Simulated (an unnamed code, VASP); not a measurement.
## O in VASP and in the unnamed code

Contents of INCAR:

```
  PREC = Accurate
  ENCUT = 520
  EDIFF = 1E-7
  ISMEAR = 0
  SIGMA = 0.15
  LREAL = F
  LASPH = T
  NELM = 80
  ALGO = Normal
  ISIF = 2
  LWAVE = F
  LCHARG = F
  NBANDS = 13
```

The input KPOINTS:

```
Automatic mesh
0
Gamma
  22 22 22
```

POSCAR

```
O
1.0
    0.0000000000      1.5516569213      3.8267692746
    1.5416398461      0.0000000000      3.8267692746
    1.5416398461      1.5516569213      0.0000000000
O
2
Direct
    0.0808467867      0.0808467867      0.9191532133
    0.9191532133      0.9191532133      0.0808467867
```

Input for the unnamed code:

```yaml
crystal:
  lattice:
    - [0.0, 1.5516569213, 3.8267692746]
    - [1.5416398461, 0.0, 3.8267692746]
    - [1.5416398461, 1.5516569213, 0.0]
  atoms:
    - { symbol: O, position: [0.0808467867, 0.0808467867, 0.9191532133] }
    - { symbol: O, position: [0.9191532133, 0.9191532133, 0.0808467867] }
basis:
  ecutwfc: 520.0
kpoints:
  mp_grid: { grid: [22, 22, 22] }
hamiltonian:
  xc: lda
scf:
  occupations: { method: gaussian, width: 0.15 }
output:
  forces: true
  stress: true
  eigenvalues: true
```

Change from the starting cell: volume 9.154 Å^3 an atom, stretch along c over the lengths across it, relative to the relaxed cell 1.0837.

Alike in both runs: task single point; functional LDA; k mesh 22 × 22 × 22; occupations gaussian, width 0.15 eV; no spin polarisation.

|  | VASP | unnamed code |
| --- | --- | --- |
| version | VASP 6.6.1 | unnamed code |
| potentials or method | VASP PAW LDA potentials, release 64 (O) | scalar-relativistic, plane waves, PAW |
| plane-wave cutoff (eV) | 520 | 520 |
| valence electrons in the cell | 12 | 12 |

The unnamed code gave:

```
gap on the k mesh at the Fermi level (eV)                     : none
pressure (GPa)                                                : -1.8
traceless stress, the component that is largest in VASP (GPa) : -30.68
rms of the force components (eV/Å)                            : 1.696
```

Problem. What did VASP give for the same quantities?

Solution. gap on the k mesh at the Fermi level (eV): none; pressure (GPa): 2.8; traceless stress, the component that is largest in VASP (GPa): -21.22; rms of the force components (eV/Å): 0.914.

LDA's correlation is that of Perdew and Zunger in VASP and of Perdew and Wang (1992) in the unnamed code. Atom by atom the forces differ by 0.781 eV/Å (rms over components). A gap of «none» marks a metal or a gap that the smearing closes.

Noted on VASP's run: the standard files for N, O and F lose accuracy on very short bonds; spin is off for a triplet molecule.

Time and hardware:

|  | VASP | unnamed code |
| --- | --- | --- |
| wall time | not given | 15 s |
| run on | 1 core | 1 thread |
| processor | Intel Xeon 6975P-C (Granite Rapids) | AMD EPYC 7R43 (Zen 3) |
| launch command | `mpirun -np 1 vasp_std > vasp.out` | `dft run input.yaml --threads 1 --pin off --max-ram 2048MiB --backend cpu --events-out ev --progress --plain --runs-dir out` |

Each time is that of a single run on a shared host, so it is rough. A run may also have computed things that aren't shown. The unnamed code was a development build. These times show the scale of the cost.
